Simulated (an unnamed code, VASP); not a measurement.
InAs: VASP beside the unnamed code

```
In As
1.0
     0.00000    3.89519    3.89519
     3.89519    0.00000    3.89519
     3.89519    3.89519    0.00000
In As
2 2
Cartesian
  3.8952 3.8952 3.8952
  5.8428 5.8428 5.8428
  0.0000 0.0000 0.0000
  1.9476 1.9476 1.9476
```

Alike in both runs: task relaxation of cell and atoms; functional PBE; k mesh 4 × 4 × 4; occupations gaussian, width 0.1 eV; no spin polarisation.

|  | VASP | unnamed code |
| --- | --- | --- |
| version | VASP 6.6.1 | unnamed code |
| potentials or method | VASP PAW PBE potentials, release 64 (In_d, As), cutoff 600 eV | scalar-relativistic, plane waves, PAW |
| valence electrons in the cell | 36 | 56 |

```tsv
	VASP	unnamed code	unnamed code less VASP
gap on the k mesh at the Fermi level, each at its own relaxed structure (eV)	none	none	-
relaxed volume (Å³/atom)	22.71	22.66	-0.051
relaxed length of the cell vector where the two differ most in proportion (Å)	5.046	5.042	-0.0038
```

A gap of «none» marks a metal or a gap that the smearing closes. VASP's potentials hold 36 valence electrons a cell and the unnamed code's 56, so a difference there can come from the potentials and not from the codes.

Noted on VASP's run: the volume moved by over 15 %.

Cost of the runs:

|  | VASP | unnamed code |
| --- | --- | --- |
| wall time | not given | 12 s |
| run on | 1 core | 1 thread |
| processor | Intel Xeon 6975P-C (Granite Rapids) | Intel Xeon Platinum 8375C (Ice Lake) |
| launch command | `mpirun -np 1 vasp_std > vasp.out` | `dft run input.yaml --threads 1 --pin off --max-ram 2560MiB --backend cpu --events-out ev --progress --plain --runs-dir out` |

Each time is that of a single run on a shared host, so it is rough. The unnamed code's time covers its whole relaxation, of 6 steps. The unnamed code was a development build.
